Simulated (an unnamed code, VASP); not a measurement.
## La6N: VASP beside the unnamed code

```
La N
1.0
     3.65000    0.00000    0.00000
    -1.82500    3.16099    0.00000
     0.00000    0.00000   16.20000
La N
6 1
Direct
  0.66667 0.33333 0.41670
  0.33333 0.66667 0.58330
  0.33333 0.66667 0.08330
  0.66667 0.33333 0.91670
  0.00000 0.00000 0.75000
  0.00000 0.00000 0.25000
  0.00000 0.00000 0.00000
```

Alike in both runs: task relaxation of cell and atoms; functional PBE; k mesh 5 × 5 × 1; occupations gaussian, width 0.2 eV; no spin polarisation.

|  | VASP | unnamed code |
| --- | --- | --- |
| version | VASP 6.6.1 | unnamed code |
| potentials or method | VASP PAW PBE potentials, release 64 (La, N), cutoff 600 eV | scalar-relativistic, plane waves, PAW |
| valence electrons in the cell | 71 | 71 |

|  | VASP | unnamed code | unnamed code less VASP |
| --- | --- | --- | --- |
| gap on the k mesh at the Fermi level, each at its own relaxed structure (eV) | none | none | - |
| relaxed volume (Å³/atom) | 32.51 | 32.14 | -0.373 |
| relaxed length of the cell vector where the two differ most in proportion (Å) | 18.734 | 18.616 | -0.1172 |

A gap of «none» marks a metal or a gap that the smearing closes.

The k mesh is coarse, so the values compare programs but aren't converged. Spin-orbit coupling is off throughout. Noted on VASP's run: the volume moved by over 15 %.

Run times:

- unnamed code: 71 s of wall time on 1 thread of an Intel Xeon at 2.5 GHz (Skylake/Cascade Lake), started by `dft run input.yaml --threads 1 --pin off --max-ram 2560MiB --backend cpu --events-out ev --progress --plain --runs-dir out`.

Each run was timed once on a shared host, so it is rough. The unnamed code's time covers its whole relaxation, of 6 steps. The unnamed code was a development build.
